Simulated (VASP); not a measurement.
# AlN in VASP: single point with PBE+D3(BJ)

Aim: the single point of AlN with PBE+D3(BJ).

All numbers are computed with VASP 6.6.1; they aren't measurements. Logs are shortened: lines on timing, memory, paths and dates and some standing lists are left out, and cuts for length are marked.

### Step 1. The cell of the first run

The cell holds a slab with vacuum, 4 atoms: a = 3.121 Å, b = 3.121 Å, c = 17.500 Å, α = 90.00°, β = 90.00°, γ = 120.00°.

### Step 2. Single point, PBE+D3(BJ) (layers slid over each other)

Input file INCAR:

```
SYSTEM = AlN
ALGO     = Normal         ! electronic algorithm
DIPOL    = 0.5 0.5 0.366
EDIFF    = 1E-6           ! SCF threshold, eV
ENCUT    = 520            ! plane-wave cutoff, eV
GGA      = PE             ! functional
GGA_COMPAT= .False.      
IDIPOL   = 3            
ISIF     = 2              ! what is computed and relaxed
ISMEAR   = 0              ! smearing method
IVDW     = 12             ! dispersion correction
LASPH    = .True.         ! aspherical terms in the spheres
LCHARG   = .True.         ! write CHGCAR
LDIPOL   = .True.       
LELF     = .True.         ! ELF
LREAL    = .False.        ! projectors in reciprocal space
LVACPOTAV= .True.       
LVHAR    = .True.       
LWAVE    = .False.        ! write WAVECAR
NBANDS   = 16             ! bands
NELM     = 120            ! most SCF steps
NELMDL   = -8           
PREC     = Accurate       ! precision mode
SIGMA    = 0.05           ! smearing width, eV
```

Input file KPOINTS:

```
k-points
0
Gamma
  9 9 1
  0 0 0
```

Input file POSCAR:

```
AlN
1.0
    3.1210850423      0.0000000000      0.0000000000
   -1.5605425212      2.7029389340      0.0000000000
    0.0000000000      0.0000000000     17.5000000000
Al N
2 2
Direct
    0.3333333333      0.6666666667      0.2571428571
    0.3333333333      1.1666666667      0.4742857143
    0.6666666667      0.3333333333      0.2571428571
    0.6666666667      0.8333333333      0.4742857143
```

Potentials or basis: VASP PAW PBE potentials, release 64 (Al, N).

Run with:

```sh
$ cat potpaw_PBE.64/Al/POTCAR potpaw_PBE.64/N/POTCAR > POTCAR
$ mpirun -np 1 vasp_std > vasp.out
```

OUTCAR:

```text
SYSTEM = AlN
   EDIFF = 1E-6
   ENCUT = 520
   GGA = PE
   ISIF = 2
   ISMEAR = 0
   IVDW = 12
   LASPH = .True.
   LREAL = .False.
   NELM = 120
   NELMDL = -8
   PREC = Accurate
 IVDW          = 12

 ion  position               nearest neighbor table
   1  0.333  0.667  0.257-   3 1.80   3 1.80   3 1.80
   2  0.333  0.167  0.474-   4 1.80   4 1.80   4 1.80
   3  0.667  0.333  0.257-   1 1.80   1 1.80   1 1.80
   4  0.667  0.833  0.474-   2 1.80   2 1.80   2 1.80

  LATTYP: Found a hexagonal cell.
 ALAT       =     3.1210850423
 C/A-ratio  =     5.6070244043

  Lattice vectors:

 A1 = (   3.1210850423,   0.0000000000,   0.0000000000)
 A2 = (  -1.5605425212,   2.7029389340,   0.0000000000)
 A3 = (   0.0000000000,   0.0000000000,  17.5000000000)

Analysis of symmetry for initial positions (statically):
=====================================================================
 Subroutine PRICEL returns:
 Original cell was already a primitive cell.

 Routine SETGRP: Setting up the symmetry group for a
 hexagonal supercell.

 Subroutine GETGRP returns: Found  4 space group operations
 (whereof  2 operations were pure point group operations)
 out of a pool of 24 trial point group operations.

The static configuration has the point symmetry C_1h.
 The point group associated with its full space group is C_2v.

Analysis of symmetry for dynamics (positions and initial velocities):
=====================================================================
 Subroutine PRICEL returns:
 Original cell was already a primitive cell.

 Routine SETGRP: Setting up the symmetry group for a
 hexagonal supercell.

 Subroutine GETGRP returns: Found  4 space group operations
 (whereof  2 operations were pure point group operations)
 out of a pool of 24 trial point group operations.

The dynamic configuration has the point symmetry C_1h.
 The point group associated with its full space group is C_2v.

 Subroutine INISYM returns: Found  4 space group operations
 (whereof  2 operations are pure point group operations),
 and found     1 'primitive' translations

----------------------------------------------------------------------------------------

                                     Primitive cell

  volume of cell :     147.6318

  direct lattice vectors                    reciprocal lattice vectors
     3.121085042  0.000000000  0.000000000     0.320401395  0.184983831  0.000000000
    -1.560542521  2.702938934  0.000000000     0.000000000  0.369967663  0.000000000
     0.000000000  0.000000000 17.500000000     0.000000000  0.000000000  0.057142857
[... 96 lines left out ...]
   TEBEG  =    0.0;   TEEND  =   0.0 temperature during run
   PSTRESS=    0.0 pullay stress
   NELECT =      16.0000    total number of electrons
   NUPDOWN=      -1.0000    fix difference up-down
   EMIN   =  10.00;   EMAX   =-10.00  energy-range for DOS
   EFERMI =   0.00;   METHOD = LEGACY
   ISMEAR =     0;   SIGMA  =   0.05  broadening in eV -4-tet -1-fermi 0-gaus
   EFERMI_NEDOS =   21; number of points for ismear=-14 and -15
   IALGO  =     38    algorithm
   IMIX   =      4    mixing-type and parameters
     AMIX     =   0.40;   BMIX     =  1.00
     AMIX_MAG =   1.60;   BMIX_MAG =  1.00
  volume/ion in A,a.u.               =      36.91       249.07
  Fermi-wavevector in a.u.,A,eV,Ry     =   0.780527  1.474983  8.288984  0.609223
  Thomas-Fermi vector in A             =   1.883857
   LORBIT       =      0    0 simple, 1 ext, 2 COOP (PROOUT), +10 PAW based schemes
   GGA     = PE    functional components
   LHFCALC =     F    Hartree Fock is set to
   AEXX    =    0.0000 exact exchange contribution
   IVDW    =    12    specifies the selected vdW correction
   LEPSILON=     F    determine dielectric tensor
   LRPA    =     F    only Hartree local field effects (RPA)
 non-spin polarized calculation
 Gauss-broadening in eV      SIGMA  =   0.05
  energy-cutoff  :      520.00
  volume of cell :      147.63
 maximum number of plane-waves:      4006
   NGX = 11   NGY = 11   NGZ = 65

 dipolmoment           0.000000      0.000000      0.000126 electrons x Angstroem

 number of electron      15.9999999 magnetization

 dipolmoment           0.000000      0.000000     -0.000002 electrons x Angstroem

 Free energy of the ion-electron system (eV)
  ---------------------------------------------------
  ext. energy  EPLUGINS =         0.00000000
  ---------------------------------------------------
  free energy    TOTEN  =       -27.77349257 eV

  energy without entropy =      -27.77349257  energy(sigma->0) =      -27.77349257

 E-fermi :  -1.8385     XC(G=0):  -4.2640

 val. band max:       -2.0585164842   @ k =   0.3333   0.3333   0.0000
 cond. band min:       0.4439837018   @ k =   0.0000   0.0000   0.0000
 fundamental gap:      2.5025001861
 Fermi energy:        -1.8385106002

 k-point     1 :       0.0000    0.0000    0.0000
  band No.  band energies     occupation
      1     -15.8479      2.00000
      2     -15.7643      2.00000
      3      -4.8657      2.00000
      4      -3.9122      2.00000
      5      -2.8245      2.00000
      6      -2.8218      2.00000
[... 433 lines left out ...]
      3      -6.4142      2.00000
      4      -6.3801      2.00000
      5      -4.8966      2.00000
      6      -4.8536      2.00000
[... 8 lines left out ...]
     15       7.0657      0.00000
     16       7.9885      0.00000

 [... further k-points ...]

------------------------ aborting loop because EDIFF is reached ----------------------------------------

 Edisp (eV)   -0.51144

 E8    (eV) :    -0.2054

  FORCE on cell =-STRESS in cart. coord.  units (eV):
  Direction    XX          YY          ZZ          XY          YZ          ZX
  --------------------------------------------------------------------------------------
  -------------------------------------------------------------------------------------
  Total      -0.12235     0.01608    -0.55659    -0.11989     0.00000     0.00000
  in kB      -1.32785     0.17452    -6.04040    -1.30110     0.00000     0.00000
  external pressure =       -2.40 kB  Pullay stress =        0.00 kB

 VOLUME and BASIS-vectors are now :
 -----------------------------------------------------------------------------
  energy-cutoff  :      520.00
  volume of cell :      147.63
      direct lattice vectors                 reciprocal lattice vectors
     3.121085042  0.000000000  0.000000000     0.320401395  0.184983831  0.000000000
    -1.560542521  2.702938934  0.000000000     0.000000000  0.369967663  0.000000000
     0.000000000  0.000000000 17.500000000     0.000000000  0.000000000  0.057142857

 POSITION                                       TOTAL-FORCE (eV/Angst)
 -----------------------------------------------------------------------------------
     -0.00000      1.80196      4.50000         0.025061      0.014469      0.158299
      0.78027      0.45049      8.30000         0.025061      0.014469     -0.158299
      1.56054      0.90098      4.50000        -0.025061     -0.014469     -0.019978
      0.78027      2.25245      8.30000        -0.025061     -0.014469      0.019978
 -----------------------------------------------------------------------------------
    total drift:                                0.000140      0.000083     -0.000044

  FREE ENERGIE OF THE ION-ELECTRON SYSTEM (eV)
  ---------------------------------------------------
  free  energy   TOTEN  =       -28.2849357158 eV

  energy  without entropy=      -28.2849357158  energy(sigma->0) =      -28.28493572

 vacuum level on the upper side and lower side of the slab         3.221         3.221
```

OSZICAR:

```text
N       E                     dE             d eps       ncg     rms          rms(c)
DAV:   1     0.954718032679E+02    0.95472E+02   -0.57023E+03   800   0.751E+02
DAV:   2    -0.197704246197E+02   -0.11524E+03   -0.10331E+03  1232   0.172E+02
DAV:   3    -0.349565372084E+02   -0.15186E+02   -0.15027E+02  1048   0.696E+01
[... 15 lines left out ...]
DAV:  19    -0.277733339040E+02   -0.33214E-03   -0.29067E-05   872   0.262E-02    0.108E-02
DAV:  20    -0.277734212903E+02   -0.87386E-04   -0.40402E-06   944   0.966E-03    0.247E-03
DAV:  21    -0.277734855433E+02   -0.64253E-04   -0.81333E-06   856   0.112E-02    0.295E-03
DAV:  22    -0.277734917906E+02   -0.62474E-05   -0.58242E-07   720   0.430E-03    0.262E-04
DAV:  23    -0.277734925735E+02   -0.78288E-06   -0.57769E-08   760   0.147E-03
   1 F= -.28284936E+02 E0= -.28284936E+02  d E =-.272667E-11
```

Run time: 73 s. Hardware: 1 thread of Intel Xeon (Emerald Rapids), shared host; peak memory 0.28 GiB.

What came out:

```yaml
Free_energy: -28.2849 eV
Largest_force: 0.161 eV/Å
Band_gap_on_the_k_mesh: 2.50 eV (least direct gap 3.25 eV)
Dispersion_energy_per_atom: -0.128 eV
```

Forces on the atoms (eV/Å):
```
Al   0.025  0.014  0.158
Al   0.025  0.014 -0.158
N   -0.025 -0.014 -0.020
N   -0.025 -0.014  0.020
```

Levels at points of the mesh, in eV from the valence-band top:
```
           k point  band 5  band 6  band 7  band 8  band 9  band 10  band 11  band 12
(0.00, 0.00, 0.00)   -0.77   -0.76   -0.76   -0.74    2.50     3.83     4.99     5.92
```

Caveat: the cell differs from its parent crystal (layers slid over each other).
